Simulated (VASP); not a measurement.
Write the native input for VASP 6.6.1 that does the following.

* Task: single point
* Functional: PBE
* Potentials or basis: VASP PAW PBE potentials, release 64 (Al, Co)
* Cutoff: 520 eV
* k mesh: 1 × 1 × 11
* Occupations: gaussian, width 0.05 eV
* Spin: no spin polarisation
* Dipole correction: no
* Further INCAR settings: LREAL = Auto; ALGO = Normal; EDIFF = 1e-06; NBANDS = 76

The structure of AlCo lies in POSCAR:

```
AlCo
1.0
   16.0000000000      0.0000000000      0.0000000000
    0.0000000000     13.3000000000      0.0000000000
    0.0000000000      0.0000000000      4.7939713798
Al Co
10 10
Direct
    0.3567994973      0.3457367634      0.0210835886
    0.3567994973      0.6542632366      0.0210835886
    0.2821865281      0.5000000000      0.3416688138
    0.5679533968      0.5000000000     -0.0081073608
    0.5000000000      0.3367858379      0.3333333333
    0.5000000000      0.6632141621      0.3333333333
    0.4320466032      0.5000000000      0.6747740274
    0.7178134719      0.5000000000      0.3249978529
    0.6432005027      0.3457367634      0.6455830780
    0.6432005027      0.6542632366      0.6455830780
    0.4300415567      0.5000000000      0.1777124040
    0.3601734771      0.3580283902      0.5213822596
    0.3601734771      0.6419716098      0.5213822596
    0.2938865031      0.5000000000      0.8460763401
    0.6398265229      0.3580283902      0.1452844071
    0.6398265229      0.6419716098      0.1452844071
    0.5699584433      0.5000000000      0.4889542627
    0.5000000000      0.3485909628      0.8333333333
    0.5000000000      0.6514090372      0.8333333333
    0.7061134969      0.5000000000      0.8205903266
```

The input as run:

INCAR

```
ALGO     = Normal         # electronic algorithm
EDIFF    = 1E-6           # SCF threshold, eV
ENCUT    = 520            # plane-wave cutoff, eV
GGA      = PE             # functional
ISIF     = 2              # what is computed and relaxed
ISMEAR   = 0              # smearing method
LASPH    = T              # aspherical terms in the spheres
LCHARG   = F              # write CHGCAR
LREAL    = Auto         
LWAVE    = F              # write WAVECAR
NBANDS   = 76             # bands
NELM     = 80             # most SCF steps
PREC     = Accurate       # precision mode
SIGMA    = 0.05           # smearing width, eV
```

KPOINTS

```
k-points
0
Gamma
  1 1 11
```

Potentials or basis: VASP PAW PBE potentials, release 64 (Al, Co).

Command:

```bash
$ cat potpaw_PBE.64/Al/POTCAR potpaw_PBE.64/Co/POTCAR > POTCAR
$ mpirun -np 1 vasp_std > vasp.out
```

It gave:

The largest force is 0.026 eV/Å and the band gap on the k mesh is zero (bands 60 and 61 overlap by 0.25 eV).

Caveat: the run has no spin polarisation.

It took 21 min on 1 thread of Intel(R) Xeon(R) Platinum 8375C CPU @ 2.90GHz (Ice Lake), with other jobs on the host, peak memory 0.96 GiB.
